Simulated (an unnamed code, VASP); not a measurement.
SbS: VASP beside the unnamed code

```xyz
2
Lattice="-1.7890 2.2903 2.8665 1.7890 -2.2903 2.8665 1.7890 2.2903 -2.8665" Properties=species:S:1:pos:R:3 pbc="T T T"
Sb    0.0000    2.2903    0.0000
S     1.7890    0.0000    0.0000
```

Alike in both runs: functional PBE; k mesh 20 × 20 × 20; occupations fermi-dirac, width 0.15 eV; no spin polarisation.

The unnamed code relaxed the structure, and its values are those at the end. VASP's run is a single point on that final structure, the one shown.

|  | VASP | unnamed code |
| --- | --- | --- |
| version | VASP 6.6.1 | unnamed code |
| potentials or method | VASP PAW PBE potentials, release 64 (Sb, S) | scalar-relativistic, plane waves, PAW |
| plane-wave cutoff (eV) | 500 | 420 |
| valence electrons in the cell | 11 | 21 |

The unnamed code gave:

| Quantity | Value |
| --- | --- |
| gap on the k mesh at the Fermi level (eV) | none |
| pressure (GPa) | 0.0 |

Task: What did VASP give for the same quantities?

Result: gap on the k mesh at the Fermi level (eV): none; pressure (GPa): -0.2.

A gap of «none» marks a metal or a gap that the smearing closes. VASP's potentials hold 11 valence electrons a cell and the unnamed code's 21, so a difference there can come from the potentials and not from the codes.

Neither program's run includes spin-orbit coupling.

Run times:

- unnamed code: 5.1 min of wall time on 1 thread of an AMD EPYC (Zen 3), started by `dft run input.yaml --threads 1 --pin off --max-ram 2560MiB --backend cpu --events-out ev --progress --plain --runs-dir out`.

Each time is that of a single run on a shared host, so it is rough. The unnamed code's time covers its whole relaxation, of 5 steps. The unnamed code was a development build.
